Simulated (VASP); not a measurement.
# AlAs in VASP: single point with PBE+D3(BJ)

Aim: the single point of AlAs with PBE+D3(BJ).

Program: VASP 6.6.1. These are calculated values, not measurements. Logs are shortened: lines on timing, memory, paths and dates and some standing lists are left out, and cuts for length are marked.

### 1 The cell of the first run

The cell holds a slab with vacuum, 4 atoms: a = 4.038 Å, b = 4.038 Å, c = 18.417 Å, α = 90.00°, β = 90.00°, γ = 120.00°.

### 2 Single point, PBE+D3(BJ) (layers slid over each other)

INCAR reads:

```
SYSTEM = AlAs
  PREC = Accurate
  ENCUT = 400
  EDIFF = 1E-6
  ISMEAR = 0
  SIGMA = 0.05
  LREAL = .FALSE.
  LASPH = .TRUE.
  NELM = 120
  ALGO = Normal
  ISIF = 2
  LWAVE = .FALSE.
  LCHARG = .FALSE.
  LDIPOL = .TRUE.
  IDIPOL = 3
  DIPOL = 0.5 0.5 0.382
  GGA = PE
  IVDW = 12
  NBANDS = 16
  GGA_COMPAT = .FALSE.
  NELMDL = -8
```

KPOINTS reads:

```
Automatic mesh
0
G
  9 9 1
  0 0 0
```

POSCAR reads:

```
AlAs
1.0
    4.0381638297      0.0000000000      0.0000000000
   -2.0190819148      3.4971524611      0.0000000000
    0.0000000000      0.0000000000     18.4172773816
Al As
2 2
Direct
    0.3333333333      0.6666666667      0.2692384215
    0.6666666667      0.7777777778      0.5205588852
    0.6666666667      0.3333333333      0.2443357890
    0.3333333333      1.1111111111      0.4956562526
```

Potentials or basis: VASP PAW PBE potentials, release 64 (Al, As).

On the command line:

```bash
$ cat potpaw_PBE.64/Al/POTCAR potpaw_PBE.64/As/POTCAR > POTCAR
$ mpirun -np 1 vasp_std > vasp.out
```

OUTCAR:

```text
SYSTEM = AlAs
   PREC = Accurate
   ENCUT = 400
   EDIFF = 1E-6
   ISMEAR = 0
   LREAL = .FALSE.
   LASPH = .TRUE.
   NELM = 120
   ISIF = 2
   GGA = PE
   IVDW = 12
   NELMDL = -8
 IVDW          = 12

 ion  position               nearest neighbor table
   1  0.333  0.667  0.269-   3 2.38   3 2.38   3 2.38
   2  0.667  0.778  0.521-   4 2.38   4 2.38   4 2.38
   3  0.667  0.333  0.244-   1 2.38   1 2.38   1 2.38
   4  0.333  0.111  0.496-   2 2.38   2 2.38   2 2.38

  LATTYP: Found a hexagonal cell.
 ALAT       =     4.0381638297
 C/A-ratio  =     4.5608049000

  Lattice vectors:

 A1 = (   4.0381638297,   0.0000000000,   0.0000000000)
 A2 = (  -2.0190819148,   3.4971524611,   0.0000000000)
 A3 = (   0.0000000000,   0.0000000000,  18.4172773816)

Analysis of symmetry for initial positions (statically):
=====================================================================
 Subroutine PRICEL returns:
 Original cell was already a primitive cell.

 Routine SETGRP: Setting up the symmetry group for a
 hexagonal supercell.

 Subroutine GETGRP returns: Found  1 space group operations
 (whereof  1 operations were pure point group operations)
 out of a pool of 24 trial point group operations.

The static configuration has the point symmetry C_1 .

Analysis of symmetry for dynamics (positions and initial velocities):
=====================================================================
 Subroutine PRICEL returns:
 Original cell was already a primitive cell.

 Routine SETGRP: Setting up the symmetry group for a
 hexagonal supercell.

 Subroutine GETGRP returns: Found  1 space group operations
 (whereof  1 operations were pure point group operations)
 out of a pool of 24 trial point group operations.

The dynamic configuration has the point symmetry C_1 .

 Subroutine INISYM returns: Found  1 space group operations
 (whereof  1 operations are pure point group operations),
 and found     1 'primitive' translations

----------------------------------------------------------------------------------------

                                     Primitive cell

  volume of cell :     260.0902

  direct lattice vectors                    reciprocal lattice vectors
     4.038163830  0.000000000  0.000000000     0.247637303  0.142973464  0.000000000
    -2.019081915  3.497152461  0.000000000     0.000000000  0.285946927  0.000000000
[... 95 lines left out ...]
   ISIF   =      2    stress and relaxation
   ISYM   =      2    0-nonsym 1-usesym 2-fastsym
   POTIM  = 0.5000    time-step for ionic-motion
   TEBEG  =    0.0;   TEEND  =   0.0 temperature during run
   PSTRESS=    0.0 pullay stress
   NELECT =      16.0000    total number of electrons
   NUPDOWN=      -1.0000    fix difference up-down
   EMIN   =  10.00;   EMAX   =-10.00  energy-range for DOS
   EFERMI =   0.00;   METHOD = LEGACY
   ISMEAR =     0;   SIGMA  =   0.05  broadening in eV -4-tet -1-fermi 0-gaus
   EFERMI_NEDOS =   21; number of points for ismear=-14 and -15
   IALGO  =     38    algorithm
   IMIX   =      4    mixing-type and parameters
     AMIX     =   0.40;   BMIX     =  1.00
     AMIX_MAG =   1.60;   BMIX_MAG =  1.00
  volume/ion in A,a.u.               =      65.02       438.79
  Fermi-wavevector in a.u.,A,eV,Ry     =   0.646259  1.221253  5.682489  0.417651
  Thomas-Fermi vector in A             =   1.714184
   LORBIT       =      0    0 simple, 1 ext, 2 COOP (PROOUT), +10 PAW based schemes
   GGA     = PE    functional components
   LHFCALC =     F    Hartree Fock is set to
   AEXX    =    0.0000 exact exchange contribution
   IVDW    =    12    specifies the selected vdW correction
   LEPSILON=     F    determine dielectric tensor
   LRPA    =     F    only Hartree local field effects (RPA)
 non-spin polarized calculation
 Gauss-broadening in eV      SIGMA  =   0.05
  energy-cutoff  :      400.00
  volume of cell :      260.09
 maximum number of plane-waves:      4789
   NGX = 13   NGY = 13   NGZ = 61

 number of electron      16.0000000 magnetization

 dipolmoment           0.000000      0.000000     -0.124656 electrons x Angstroem

 Free energy of the ion-electron system (eV)
  ---------------------------------------------------
  ext. energy  EPLUGINS =         0.00000000
  ---------------------------------------------------
  free energy    TOTEN  =       -16.76802116 eV

  energy without entropy =      -16.76802116  energy(sigma->0) =      -16.76802116

 E-fermi :  -1.4286     XC(G=0):  -4.1446

 val. band max:       -1.6545182518   @ k =   0.3333   0.3333   0.0000
 cond. band min:      -0.6854694477   @ k =   0.0000   0.0000   0.0000
 fundamental gap:      0.9690488041
 Fermi energy:        -1.4286393746

 k-point     1 :       0.0000    0.0000    0.0000
  band No.  band energies     occupation
      1     -13.3506      2.00000
      2     -12.5537      2.00000
      3      -4.6698      2.00000
      4      -3.6324      2.00000
      5      -3.0059      2.00000
      6      -2.9987      2.00000
[... 433 lines left out ...]
      3      -7.1684      2.00000
      4      -6.3703      2.00000
      5      -4.4637      2.00000
      6      -3.6729      2.00000
[... 8 lines left out ...]
     15       4.6117      0.00000
     16       4.7957      0.00000

 [... further k-points ...]

------------------------ aborting loop because EDIFF is reached ----------------------------------------

 vacuum level on the upper side and lower side of the slab       (xc-potential included)        -0.792         0.754

 Edisp (eV)   -0.66696

 E8    (eV) :    -0.2977

  FORCE on cell =-STRESS in cart. coord.  units (eV):
  Direction    XX          YY          ZZ          XY          YZ          ZX
  --------------------------------------------------------------------------------------
  -------------------------------------------------------------------------------------
  Total       0.00913     0.02400    -0.46420     0.02758    -0.07744    -0.05066
  in kB       0.05627     0.14785    -2.85949     0.16990    -0.47702    -0.31205
  external pressure =       -0.89 kB  Pullay stress =        0.00 kB

 VOLUME and BASIS-vectors are now :
 -----------------------------------------------------------------------------
  energy-cutoff  :      400.00
  volume of cell :      260.09
      direct lattice vectors                 reciprocal lattice vectors
     4.038163830  0.000000000  0.000000000     0.247637303  0.142973464  0.000000000
    -2.019081915  3.497152461  0.000000000     0.000000000  0.285946927  0.000000000
     0.000000000  0.000000000 18.417277382     0.000000000  0.000000000  0.054296842

 POSITION                                       TOTAL-FORCE (eV/Angst)
 -----------------------------------------------------------------------------------
     -0.00000      2.33143      4.95864        -0.014291     -0.002875      0.083074
      1.12171      2.72001      9.58728         0.015432      0.008122     -0.018228
      2.01908      1.16572      4.50000         0.025424      0.020222      0.019521
      1.12171      0.38857      9.12864        -0.026565     -0.025469     -0.084368
 -----------------------------------------------------------------------------------
    total drift:                               -0.000003     -0.000047      0.000058

  FREE ENERGIE OF THE ION-ELECTRON SYSTEM (eV)
  ---------------------------------------------------
  free  energy   TOTEN  =       -17.4349855067 eV

  energy  without entropy=      -17.4349855067  energy(sigma->0) =      -17.43498551

 vacuum level on the upper side and lower side of the slab         2.292         3.906
```

OSZICAR:

```text
N       E                     dE             d eps       ncg     rms          rms(c)
DAV:   1     0.615830132291E+02    0.61583E+02   -0.41403E+03  1312   0.568E+02
DAV:   2    -0.104475366951E+02   -0.72031E+02   -0.64862E+02  1880   0.109E+02
DAV:   3    -0.174702767104E+02   -0.70227E+01   -0.69465E+01  1824   0.370E+01
[... 16 lines left out ...]
DAV:  20    -0.167679866388E+02   -0.10115E-03   -0.60870E-06  1672   0.876E-03    0.193E-03
DAV:  21    -0.167680065012E+02   -0.19862E-04   -0.13079E-06  1592   0.360E-03    0.110E-03
DAV:  22    -0.167680194711E+02   -0.12970E-04   -0.49604E-07  1512   0.257E-03    0.709E-04
DAV:  23    -0.167680206528E+02   -0.11817E-05   -0.65454E-08  1408   0.894E-04    0.393E-04
DAV:  24    -0.167680211606E+02   -0.50781E-06   -0.60541E-08  1448   0.890E-04
   1 F= -.17434986E+02 E0= -.17434986E+02  d E =-.954197E-12
```

stdout:

```text
POSCAR found type information on POSCAR AlAs
 POSCAR found :  2 types and       4 ions
 scaLAPACK will be used
 LDA part: xc-table for (Slater+PW92), standard interpolation
 POSCAR, INCAR and KPOINTS ok, starting setup
 FFT: planning ... GRIDC
 FFT: planning ... GRID_SOFT
 FFT: planning ... GRID
 WAVECAR not read
 entering main loop
```

Run time: 3.7 min. Hardware: 1 thread of Intel Xeon 8481C, shared host; peak memory 0.35 GiB.

Results:

```
Free energy                : -17.4350 eV
Largest force              : 0.092 eV/Å
Band gap on the k mesh     : 0.97 eV (least direct gap 1.25 eV)
Dispersion energy per atom : -0.167 eV
```

Forces on the atoms (eV/Å):
```
Al  -0.014 -0.003  0.083
Al   0.015  0.008 -0.018
As   0.025  0.020  0.020
As  -0.027 -0.025 -0.084
```

Caveat: the cell differs from its parent crystal (layers slid over each other).
